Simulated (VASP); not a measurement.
Set up this calculation in VASP 6.6.1, as the native input.

```
Task                   : single point
Functional             : PBE
Potentials or basis    : VASP PAW PBE potentials, release 64 (Si, Ru_pv)
Cutoff                 : 500 eV
k mesh                 : 3 × 3 × 4
Occupations            : gaussian, width 0.2 eV
Spin                   : no spin polarisation
Dipole correction      : no
Further INCAR settings : ALGO = Normal; EDIFF = 1e-06; NBANDS = 28
```

The structure of Si6Ru lies in POSCAR:

```
Si6Ru
1.0
    6.5628800252      0.0000000000      0.0000000000
    0.0000000000      6.5628800252      0.0000000000
    0.0000000000      0.0000000000      4.6874334633
Si Ru
6 1
Direct
    0.3379285875      0.0000000000      0.0000000000
    0.6620714125      0.0000000000      0.0000000000
    0.0000000000      0.6620714125      0.0000000000
    0.0000000000      0.3379285875      0.0000000000
    0.0000000000      0.0000000000      0.0000000000
    0.0000000000      0.0000000000      0.5000000000
    0.5000000000      0.5000000000      0.0000000000
```

The cell was generated, and may not be a known phase.

These files were run (other wordings do the same):

INCAR

```
  ALGO = Normal
  EDIFF = 1E-6
  ENCUT = 500
  GGA = PE
  GGA_COMPAT = F
  ISIF = 2
  ISMEAR = 0
  LASPH = T
  LCHARG = F
  LREAL = F
  LWAVE = F
  NBANDS = 28
  NELM = 120
  PREC = Accurate
  SIGMA = 0.2
```

KPOINTS

```
k-points
0
Gamma
  3 3 4
```

Potentials or basis: VASP PAW PBE potentials, release 64 (Si, Ru_pv).

Launch:

```bash
$ cat potpaw_PBE.64/Si/POTCAR potpaw_PBE.64/Ru_pv/POTCAR > POTCAR
$ mpirun -np 1 vasp_std > vasp.out
```

Results of the run:

The pressure is -0.2 GPa and the largest force is 0.008 eV/Å. The band gap on the k mesh is zero (bands 19 and 20 overlap by 0.31 eV).

It took 60 s on 1 thread of Intel(R) Xeon(R) Processor (Emerald Rapids) (shared host), peak memory 0.27 GiB.
